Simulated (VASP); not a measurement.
FrCl: single point with PBE

Crystal: FrCl.

```xyz
2
Lattice="0.0000 4.1028 4.1028 4.1028 0.0000 4.1028 4.1028 4.1028 0.0000" Properties=species:S:1:pos:R:3 pbc="T T T"
Fr    0.0000    0.0000    0.0000
Cl    2.0514    2.0514    2.0514
```

* Program: VASP 6.6.1
* Task: single point
* Functional: PBE
* Potentials or basis: VASP PAW PBE potentials, release 64 (Fr_sv, Cl)
* Cutoff: 500 eV
* k mesh: 4 × 4 × 4
* Occupations: gaussian, width 0.05 eV
* Spin: no spin polarisation

```json
{"Pressure": "-0.5 GPa", "Band gap on the k mesh": "3.84 eV (least direct gap 4.04 eV)"}
```

Levels at points of the mesh, in eV from the valence-band top:
```
           k point  band 5  band 6  band 7  band 8  band 9  band 10  band 11  band 12
(0.00, 0.00, 0.00)   -5.19   -0.20   -0.20   -0.20    3.84     7.67     7.67     8.12
(0.50, 0.00, 0.00)   -5.22   -0.19   -0.11   -0.11    5.58     6.41     7.28     7.28
(0.50, 0.50, 0.00)   -5.17   -0.36    0.00    0.00    5.87     6.02     7.90     8.35
```

It took 71 s on 1 thread of Intel Xeon 8259CL, on a shared host, peak memory 0.26 GiB.

Caveat: spin-orbit coupling is left out, which moves the levels of the heavy elements. A k mesh can miss the band edges.
